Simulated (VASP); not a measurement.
# TiO2 (P1) in VASP: a series of runs, part 2 of 2

VASP 6.6.1.

### 6 Single point, PBE

Input file INCAR:

```
SYSTEM = TiO2
PREC     = Accurate       ! precision mode
ENCUT    = 520            ! plane-wave cutoff, eV
EDIFF    = 1E-6           ! SCF threshold, eV
ISMEAR   = -1             ! smearing method
SIGMA    = 0.05           ! smearing width, eV
LREAL    = .FALSE.        ! projectors in reciprocal space
LASPH    = .TRUE.         ! aspherical terms in the spheres
NELM     = 100            ! most SCF steps
ALGO     = Normal         ! electronic algorithm
ISIF     = 2              ! what is computed and relaxed
LWAVE    = .FALSE.        ! write WAVECAR
LCHARG   = .FALSE.        ! write CHGCAR
GGA      = PE             ! functional
NBANDS   = 46             ! bands
KPAR     = 4
```

Input file KPOINTS:

```
Automatic mesh
0
G
  13 8 5
  0 0 0
```

Input file POSCAR:

```
TiO2
1.0
    2.9682645463      0.0000000000      0.0000000000
    0.0002080834      4.7076067549      0.0000000000
    1.4835696211      0.2423534620      7.0834647979
Ti O
3 6
Direct
    0.0033718700      0.0003888100      0.0007031900
    0.3446402100      0.4802596500      0.3169598700
    0.6617081400      0.5204743600      0.6844963600
    0.4400381600      0.1854376900      0.1285388000
    0.7779263400      0.2977287500      0.4518780700
    0.1012362400      0.3089534200      0.8062432200
    0.9064972100      0.6918369900      0.1951715700
    0.2294071500      0.7030072800      0.5495147300
    0.5680256700      0.8153000600      0.8728271800
```

Potentials or basis: VASP PAW PBE potentials, release 64 (Ti_sv, O).

Started as:

```bash
$ cat potpaw_PBE.64/Ti_sv/POTCAR potpaw_PBE.64/O/POTCAR > POTCAR
$ mpirun -np 4 vasp_std > vasp.out
```

OUTCAR:

```text
SYSTEM = TiO2
   PREC = Accurate
   ENCUT = 520
   EDIFF = 1E-6
   ISMEAR = -1
   LREAL = .FALSE.
   LASPH = .TRUE.
   NELM = 100
   ISIF = 2
   GGA = PE

 ion  position               nearest neighbor table
   1  0.003  0.000  0.001-   9 1.96   4 1.96   4 1.96   9 1.96   7 1.97   6 1.97
   2  0.345  0.480  0.317-   5 1.95   5 1.95   4 1.96   7 1.97   7 1.97   8 1.98
   3  0.662  0.520  0.684-   8 1.95   8 1.95   9 1.96   6 1.97   6 1.97   5 1.98
   4  0.440  0.185  0.129-   1 1.96   2 1.96   1 1.96
   5  0.778  0.298  0.452-   2 1.95   2 1.95   3 1.98
   6  0.101  0.309  0.806-   1 1.97   3 1.97   3 1.97
   7  0.906  0.692  0.195-   2 1.97   1 1.97   2 1.97
[... 1397 lines left out ...]
  in kB       41.3987776     45.5800887     43.4914683     -0.1714943     -1.0824860      0.0826655
  external PRESSURE =      43.4901115 kB  Pullay stress =       0.0000000 kB

 VOLUME and BASIS-vectors are now :
 -----------------------------------------------------------------------------
  energy-cutoff  :      520.00
  volume of cell :       98.98
      direct lattice vectors                 reciprocal lattice vectors
     2.968264546  0.000000000  0.000000000     0.336897195 -0.000014891 -0.070559655
     0.000208083  4.707606755  0.000000000     0.000000000  0.212422161 -0.007267806
     1.483569621  0.242353462  7.083464798     0.000000000  0.000000000  0.141173850

 POSITION                                       TOTAL-FORCE (eV/Angst)
 -----------------------------------------------------------------------------------
      0.01105      0.00200      0.00498         0.000751     -0.001823      0.002260
      1.49332      2.33769      2.24517         0.004600      0.023359      0.057890
      2.97973      2.61608      4.84861         0.001465     -0.019932     -0.061917
      1.49688      0.90412      0.91050        -0.001251      0.006189      0.042612
      2.97955      1.51110      3.20086         0.007142     -0.181618      0.026552
      1.49668      1.64983      5.71100        -0.002780     -0.053177      0.000874
      2.98042      3.30420      1.38249        -0.000767      0.051319     -0.001122
      1.49633      3.44266      3.89247        -0.004089      0.180620     -0.025290
      2.98112      4.04964      6.18264        -0.005070     -0.004938     -0.041860
 -----------------------------------------------------------------------------------
    total drift:                                0.000567     -0.000314      0.000174

  FREE ENERGIE OF THE ION-ELECTRON SYSTEM (eV)
  ---------------------------------------------------
  free  energy   TOTEN  =       -80.2833658148 eV

  energy  without entropy=      -80.2833658148  energy(sigma->0) =      -80.28336581
```

OSZICAR:

```text
N       E                     dE             d eps       ncg     rms          rms(c)
DAV:   1     0.108313523982E+04    0.10831E+04   -0.36406E+04 24012   0.184E+03
DAV:   2     0.977979985369E+02   -0.98534E+03   -0.93866E+03 25124   0.563E+02
DAV:   3    -0.928374540901E+02   -0.19064E+03   -0.18601E+03 31312   0.223E+02
DAV:   4    -0.105482909983E+03   -0.12645E+02   -0.12619E+02 35504   0.611E+01
DAV:   5    -0.106055193451E+03   -0.57228E+00   -0.57202E+00 34852   0.105E+01    0.385E+01
DAV:   6    -0.811740021661E+02    0.24881E+02   -0.16069E+02 33106   0.957E+01    0.150E+01
DAV:   7    -0.806450196674E+02    0.52898E+00   -0.28892E+01 31968   0.346E+01    0.106E+01
DAV:   8    -0.805103252652E+02    0.13469E+00   -0.64767E+00 29148   0.199E+01    0.495E+00
DAV:   9    -0.802727716295E+02    0.23755E+00   -0.16335E+00 32964   0.915E+00    0.134E+00
DAV:  10    -0.802885465425E+02   -0.15775E-01   -0.14193E-01 30496   0.256E+00    0.549E-01
DAV:  11    -0.802834309701E+02    0.51156E-02   -0.20763E-02 32222   0.971E-01    0.166E-01
DAV:  12    -0.802834675870E+02   -0.36617E-04   -0.31312E-03 27844   0.408E-01    0.112E-01
DAV:  13    -0.802834055375E+02    0.62049E-04   -0.22408E-04 35066   0.118E-01    0.804E-02
DAV:  14    -0.802833660083E+02    0.39529E-04   -0.27037E-04 33944   0.105E-01    0.167E-02
DAV:  15    -0.802833638095E+02    0.21988E-05   -0.27414E-05 31948   0.392E-02    0.105E-02
DAV:  16    -0.802833656993E+02   -0.18898E-05   -0.15635E-05 30888   0.314E-02    0.778E-03
DAV:  17    -0.802833658148E+02   -0.11558E-06   -0.23308E-06 21132   0.128E-02
   1 F= -.80283366E+02 E0= -.80283366E+02  d E =-.686460E-10
```

It took 6.7 min on 4 MPI ranks of Oxide Virtual Turin-like, shared host; peak memory 0.83 GiB.

What came out:

```yaml
Free_energy: -80.2834 eV
Pressure: 4.3 GPa
Largest_force: 0.184 eV/Å
Band_gap_on_the_k_mesh: 2.24 eV (least direct gap 2.30 eV)
```

Forces on the atoms (eV/Å):
```
Ti   0.001 -0.002  0.002
Ti   0.005  0.023  0.058
Ti   0.001 -0.020 -0.062
O   -0.001  0.006  0.043
O    0.007 -0.182  0.027
O   -0.003 -0.053  0.001
O   -0.001  0.051 -0.001
O   -0.004  0.181 -0.025
O   -0.005 -0.005 -0.042
```

Caveat: the cell stands under pressure.

### 7 The runs side by side

| task | level | potentials or basis | U | cell | k mesh | cutoff (eV) | smearing | gap on the mesh (eV) | pressure (GPa) | relaxed volume (Å³/atom) | largest force (eV/Å) |
| --- | --- | --- | --- | --- | --- | --- | --- | --- | --- | --- | --- |
| single point | r2SCAN | VASP PAW PBE potentials, release 64 (Ti_sv, O) | - | as given | 8 × 6 × 4 | 660 | gaussian 0.01 eV | 2.63 | -0.2 | - | 0.05 |
| relaxation of cell and atoms | PBEsol+U | VASP PAW PBE potentials, release 64 (Ti_sv, O) | Ti d U = 3.0 eV | relaxed | 9 × 6 × 4 | 600 | fermi-dirac 0.05 eV | 2.59 | 0.0 | 11.15 | 0.01 |
| relaxation of cell and atoms | r2SCAN | VASP PAW PBE potentials, release 64 (Ti_sv, O) | - | relaxed | 9 × 6 × 4 | 600 | fermi-dirac 0.05 eV | 2.64 | 0.0 | 11.00 | 0.01 |
| relaxation of cell and atoms | LDA | VASP PAW LDA potentials, release 64 (Ti_sv, O) | - | relaxed | 7 × 5 × 3 | 600 | fermi-dirac 0.05 eV | 2.30 | 0.0 | 10.60 | 0.01 |
| single point | PBE | VASP PAW PBE potentials, release 64 (Ti_sv, O) | - | as given | 13 × 8 × 5 | 520 | fermi-dirac 0.05 eV | 2.24 | 4.3 | - | 0.18 |

Alike in all rows: no spin polarisation.

Caveats: the PAW data sets were made with another functional, which shifts forces and pressure a little (at least some runs); the cell stands under pressure (at least some runs).

Total energies depend on the potentials used, so only differences within one code and one set of settings carry meaning.
